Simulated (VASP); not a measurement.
# NbAg3Te3 (Pm-3m) in VASP: single point with PBE

Aim: the single point of NbAg3Te3 with PBE.

Program: VASP 6.6.1. These are calculated values, not measurements. Logs are shortened: lines on timing, memory, paths and dates and some standing lists are left out, and cuts for length are marked.

### 1 The cell of the first run

It takes space group Pm-3m (No. 221, cubic). The conventional cell has a = 5.834 Å, b = 5.834 Å, c = 5.834 Å, α = 90.00°, β = 90.00°, γ = 90.00°. Within 3.8 Å of Nb (site symmetry m-3m) lie 6 Te at 2.92 Å. Within 3.8 Å of Ag (site symmetry 4/mmm) lie 4 Te at 2.92 Å. Te (site symmetry 4/mmm) has 2 Nb at 2.92 Å and 4 Ag at 2.92 Å within 3.8 Å.

The cell was generated, and may not be a known phase.

### 2 Single point, PBE

Contents of INCAR:

```
SYSTEM = NbAg3Te3
PREC = Accurate
ENCUT = 500
EDIFF = 1E-6
ISMEAR = 0
SIGMA = 0.2
LREAL = .FALSE.
LASPH = .TRUE.
NELM = 120
ALGO = Normal
ISIF = 2
LWAVE = .FALSE.
LCHARG = .TRUE.
GGA = PE
LELF = .TRUE.
LVHAR = .TRUE.
NBANDS = 41
GGA_COMPAT = .FALSE.
```

Contents of KPOINTS:

```
regular mesh
0
G
  3 3 3
  0 0 0
```

Contents of POSCAR:

```
NbAg3Te3
1.0
    5.8335829969      0.0000000000      0.0000000000
    0.0000000000      5.8335829969      0.0000000000
    0.0000000000      0.0000000000      5.8335829969
Nb Ag Te
1 3 3
Direct
    0.5000000000      0.5000000000      0.5000000000
    0.5000000000      0.0000000000      0.0000000000
    0.0000000000      0.5000000000      0.0000000000
    0.0000000000      0.0000000000      0.5000000000
    0.5000000000      0.5000000000      0.0000000000
    0.0000000000      0.5000000000      0.5000000000
    0.5000000000      0.0000000000      0.5000000000
```

Potentials or basis: VASP PAW PBE potentials, release 64 (Nb_sv, Ag, Te).

Command:

```console
> cat potpaw_PBE.64/Nb_sv/POTCAR potpaw_PBE.64/Ag/POTCAR potpaw_PBE.64/Te/POTCAR > POTCAR
> mpirun -np 1 vasp_std > vasp.out
```

OUTCAR:

```text
SYSTEM = NbAg3Te3
   PREC = Accurate
   ENCUT = 500
   EDIFF = 1E-6
   ISMEAR = 0
   LREAL = .FALSE.
   LASPH = .TRUE.
   NELM = 120
   ISIF = 2
   GGA = PE

 ion  position               nearest neighbor table
   1  0.500  0.500  0.500-   5 2.92   6 2.92   7 2.92   5 2.92   7 2.92   6 2.92
   2  0.500  0.000  0.000-   5 2.92   7 2.92   7 2.92   5 2.92
   3  0.000  0.500  0.000-   5 2.92   6 2.92   6 2.92   5 2.92
   4  0.000  0.000  0.500-   6 2.92   7 2.92   6 2.92   7 2.92
   5  0.500  0.500  0.000-   1 2.92   2 2.92   3 2.92   1 2.92   2 2.92   3 2.92
   6  0.000  0.500  0.500-   1 2.92   3 2.92   4 2.92   3 2.92   4 2.92   1 2.92
   7  0.500  0.000  0.500-   1 2.92   2 2.92   4 2.92   2 2.92   1 2.92   4 2.92

  LATTYP: Found a simple cubic cell.
 ALAT       =     5.8335829969

  Lattice vectors:

 A1 = (   5.8335829969,   0.0000000000,   0.0000000000)
 A2 = (   0.0000000000,   5.8335829969,   0.0000000000)
 A3 = (   0.0000000000,   0.0000000000,   5.8335829969)

Analysis of symmetry for initial positions (statically):
=====================================================================
 Subroutine PRICEL returns:
 Original cell was already a primitive cell.

 Routine SETGRP: Setting up the symmetry group for a
 simple cubic supercell.

 Subroutine GETGRP returns: Found 48 space group operations
 (whereof 48 operations were pure point group operations)
 out of a pool of 48 trial point group operations.

The static configuration has the point symmetry O_h .

Analysis of symmetry for dynamics (positions and initial velocities):
=====================================================================
 Subroutine PRICEL returns:
 Original cell was already a primitive cell.

 Routine SETGRP: Setting up the symmetry group for a
 simple cubic supercell.

 Subroutine GETGRP returns: Found 48 space group operations
 (whereof 48 operations were pure point group operations)
 out of a pool of 48 trial point group operations.

The dynamic configuration has the point symmetry O_h .

 Subroutine INISYM returns: Found 48 space group operations
 (whereof 48 operations are pure point group operations),
 and found     1 'primitive' translations

----------------------------------------------------------------------------------------

                                     Primitive cell

  volume of cell :     198.5209

  direct lattice vectors                    reciprocal lattice vectors
     5.833582997  0.000000000  0.000000000     0.171421235  0.000000000  0.000000000
     0.000000000  5.833582997  0.000000000     0.000000000  0.171421235  0.000000000
     0.000000000  0.000000000  5.833582997     0.000000000  0.000000000  0.171421235
[... 81 lines left out ...]
   POTIM  = 0.5000    time-step for ionic-motion
   TEBEG  =    0.0;   TEEND  =   0.0 temperature during run
   PSTRESS=    0.0 pullay stress
   NELECT =      64.0000    total number of electrons
   NUPDOWN=      -1.0000    fix difference up-down
   EMIN   =  10.00;   EMAX   =-10.00  energy-range for DOS
   EFERMI =   0.00;   METHOD = LEGACY
   ISMEAR =     0;   SIGMA  =   0.20  broadening in eV -4-tet -1-fermi 0-gaus
   EFERMI_NEDOS =   21; number of points for ismear=-14 and -15
   IALGO  =     38    algorithm
   IMIX   =      4    mixing-type and parameters
     AMIX     =   0.40;   BMIX     =  1.00
     AMIX_MAG =   1.60;   BMIX_MAG =  1.00
  volume/ion in A,a.u.               =      28.36       191.38
  Fermi-wavevector in a.u.,A,eV,Ry     =   1.122534  2.121281 17.144459  1.260082
  Thomas-Fermi vector in A             =   2.259194
   LORBIT       =      0    0 simple, 1 ext, 2 COOP (PROOUT), +10 PAW based schemes
   GGA     = PE    functional components
   LHFCALC =     F    Hartree Fock is set to
   AEXX    =    0.0000 exact exchange contribution
   IVDW    =     0    specifies the selected vdW correction
   LEPSILON=     F    determine dielectric tensor
   LRPA    =     F    only Hartree local field effects (RPA)
 non-spin polarized calculation
 Gauss-broadening in eV      SIGMA  =   0.20
  energy-cutoff  :      500.00
  volume of cell :      198.52
 maximum number of plane-waves:      5061
 NGX is ok and might be reduce to    42

 number of electron      64.0000009 magnetization

 Free energy of the ion-electron system (eV)
  ---------------------------------------------------
  ext. energy  EPLUGINS =         0.00000000
  ---------------------------------------------------
  free energy    TOTEN  =       -25.74319988 eV

  energy without entropy =      -25.46209668  energy(sigma->0) =      -25.60264828

 E-fermi :   5.8780     XC(G=0):  -9.5502

 val. band max:        5.8720953941   @ k =   0.3333   0.3333   0.0000
 cond. band min:       5.9135844027   @ k =   0.3333   0.0000   0.0000
 fundamental gap:      0.0414890086
 Fermi energy:         5.8780477126

 k-point     1 :       0.0000    0.0000    0.0000
  band No.  band energies     occupation
      1     -50.0975      2.00000
      2     -26.1457      2.00000
      3     -26.1457      2.00000
      4     -26.1457      2.00000
      5      -6.3438      2.00000
      6      -5.3701      2.00000
[... 165 lines left out ...]
     40       9.5763      0.00000
     41      10.0213      0.00000

------------------------ aborting loop because EDIFF is reached ----------------------------------------

  FORCE on cell =-STRESS in cart. coord.  units (eV):
  Direction    XX          YY          ZZ          XY          YZ          ZX
  --------------------------------------------------------------------------------------
  -------------------------------------------------------------------------------------
  Total       -0.2582193     -0.2582193     -0.2582193     -0.0000000     -0.0000000     -0.0000000
  in kB       -2.0839778     -2.0839778     -2.0839778     -0.0000000     -0.0000000     -0.0000000
  external PRESSURE =      -2.0839778 kB  Pullay stress =       0.0000000 kB

 VOLUME and BASIS-vectors are now :
 -----------------------------------------------------------------------------
  energy-cutoff  :      500.00
  volume of cell :      198.52
      direct lattice vectors                 reciprocal lattice vectors
     5.833582997  0.000000000  0.000000000     0.171421235  0.000000000  0.000000000
     0.000000000  5.833582997  0.000000000     0.000000000  0.171421235  0.000000000
     0.000000000  0.000000000  5.833582997     0.000000000  0.000000000  0.171421235

 POSITION                                       TOTAL-FORCE (eV/Angst)
 -----------------------------------------------------------------------------------
      2.91679      2.91679      2.91679         0.000000      0.000000      0.000000
      2.91679      0.00000      0.00000         0.000000      0.000000      0.000000
      0.00000      2.91679      0.00000         0.000000      0.000000      0.000000
      0.00000      0.00000      2.91679         0.000000      0.000000      0.000000
      2.91679      2.91679      0.00000         0.000000      0.000000      0.000000
      0.00000      2.91679      2.91679         0.000000      0.000000      0.000000
      2.91679      0.00000      2.91679         0.000000      0.000000      0.000000
 -----------------------------------------------------------------------------------
    total drift:                                0.000000      0.000000      0.000000

  FREE ENERGIE OF THE ION-ELECTRON SYSTEM (eV)
  ---------------------------------------------------
  free  energy   TOTEN  =       -25.7431998833 eV

  energy  without entropy=      -25.4620966755  energy(sigma->0) =      -25.60264828
```

OSZICAR:

```text
N       E                     dE             d eps       ncg     rms          rms(c)
DAV:   1     0.442330519819E+03    0.44233E+03   -0.28693E+04   328   0.135E+03
DAV:   2     0.457093237884E+01   -0.43776E+03   -0.41580E+03   368   0.347E+02
DAV:   3    -0.259298972112E+02   -0.30501E+02   -0.29666E+02   488   0.850E+01
DAV:   4    -0.274035573205E+02   -0.14737E+01   -0.14518E+01   456   0.161E+01
DAV:   5    -0.275073657766E+02   -0.10381E+00   -0.10373E+00   502   0.337E+00    0.124E+01
DAV:   6    -0.278650451442E+02   -0.35768E+00   -0.17157E+01   478   0.150E+01    0.113E+01
DAV:   7    -0.261823779590E+02    0.16827E+01   -0.15240E+01   494   0.140E+01    0.801E+00
DAV:   8    -0.258205776300E+02    0.36180E+00   -0.48135E-01   407   0.360E+00    0.400E+00
DAV:   9    -0.258028505548E+02    0.17727E-01   -0.59809E-01   461   0.301E+00    0.250E+00
DAV:  10    -0.257611775565E+02    0.41673E-01   -0.39144E-01   485   0.229E+00    0.116E+00
DAV:  11    -0.257451152669E+02    0.16062E-01   -0.10517E-02   414   0.554E-01    0.434E-01
DAV:  12    -0.257434528456E+02    0.16624E-02   -0.20376E-03   517   0.209E-01    0.167E-01
DAV:  13    -0.257431974116E+02    0.25543E-03   -0.61202E-04   500   0.120E-01    0.397E-02
DAV:  14    -0.257432038298E+02   -0.64182E-05   -0.54334E-05   389   0.321E-02    0.303E-02
DAV:  15    -0.257432004719E+02    0.33579E-05   -0.10338E-05   397   0.146E-02    0.121E-02
DAV:  16    -0.257431998833E+02    0.58862E-06   -0.50393E-06   356   0.129E-02
   1 F= -.25743200E+02 E0= -.25602648E+02  d E =-.281103E+00
```

stdout:

```text
POSCAR found type information on POSCAR NbAgTe
 POSCAR found :  3 types and       7 ions
 scaLAPACK will be used
 LDA part: xc-table for (Slater+PW92), standard interpolation
 POSCAR, INCAR and KPOINTS ok, starting setup
 FFT: planning ... GRIDC
 FFT: planning ... GRID_SOFT
 FFT: planning ... GRID
 WAVECAR not read
 entering main loop
```

Run time: 64 s. Hardware: 1 thread of Intel Xeon 8481C, shared host; peak memory 0.33 GiB.

Results:

```yaml
Free_energy: -25.7432 eV
Pressure: -0.2 GPa
Band_gap_on_the_k_mesh: zero (bands 32 and 33 overlap by 0.59 eV)
```

Caveat: spin-orbit coupling is left out, which moves the levels of the heavy elements.

The gap in the log of VASP goes by the Fermi energy; the results here count the filled bands.